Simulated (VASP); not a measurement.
Co14NiW5: single point with PBE

The system is Co14NiW5.

```
Co W Ni
1.0
     6.40671   -0.06390   -0.26338
    -0.06390    6.15581    0.05456
    -0.26338    0.05456    6.63806
Co W Ni
14 5 1
Direct
  0.75830 0.99863 0.53853
  0.60837 0.26548 0.69455
  0.27496 0.50976 0.83572
  0.33268 0.46088 0.18159
  0.47122 0.55586 0.52012
  0.54832 0.14464 0.19880
  0.23987 0.84696 0.07277
  0.91194 0.24269 0.89769
  0.99963 0.52253 0.08179
  0.61201 0.43822 0.99340
  0.39993 0.99746 0.50552
  0.63496 0.76883 0.23818
  0.85453 0.54227 0.72793
  0.30937 0.12523 0.86497
  0.10576 0.65300 0.44830
  0.08094 0.87355 0.74447
  0.69308 0.88015 0.88366
  0.94149 0.98252 0.17117
  0.72082 0.41262 0.35721
  0.04766 0.27617 0.53132
```

* Program: VASP 6.6.1
* Task: single point
* Functional: PBE
* Potentials or basis: VASP PAW PBE potentials, release 64 (Co, W_sv, Ni)
* Cutoff: 400 eV
* k mesh: 1 × 1 × 1, shifted
* Occupations: fermi-dirac, width 0.2025 eV
* Spin: no spin polarisation

| Property | Result |
| --- | --- |
| Pressure | 2.5 GPa |
| Largest force | 3.998 eV/Å |

Forces on the atoms (eV/Å):
```
Co   1.326 -0.817 -1.656
Co  -1.262 -0.629  0.353
Co  -0.777  0.319 -1.013
Co  -0.100 -0.180  1.361
Co  -1.324  2.259  1.815
Co  -1.448 -2.563 -0.791
Co   2.815 -1.896  2.114
Co   0.792 -2.328 -0.909
Co  -0.966  2.148  0.979
Co   0.646  1.675 -1.164
Co  -1.482 -0.663  0.059
Co  -0.770 -0.352 -0.051
Co  -0.656  1.803 -0.918
Co   1.952  2.234 -0.094
W    0.542 -0.222 -3.302
W   -0.898  0.670  0.786
W   -3.278 -0.563 -1.089
W    0.930  1.708  2.656
W    2.682 -1.183  0.332
Ni   1.278 -1.420  0.533
```

Stress tensor (GPa, compression positive):
```
1.17 1.39 3.28
1.39 4.01 1.31
3.28 1.31 2.42
```

Levels at points of the mesh, in eV from the Fermi level:
```csv
k point,band 101,band 102,band 103,band 104,band 105,band 106
"(0.25, 0.25, 0.25)",-0.16,-0.12,0.00,0.01,0.06,0.11
```

It took 3.5 min on 1 thread of AMD EPYC 7R13, on a shared host, peak memory 0.25 GiB.

Caveat: the atoms stand as in a frame of molecular dynamics; spin-orbit coupling is left out, which moves the levels of the heavy elements; the run has no spin polarisation. Spin polarisation is off, so any magnetic state and its effect on volume and gap are missing.
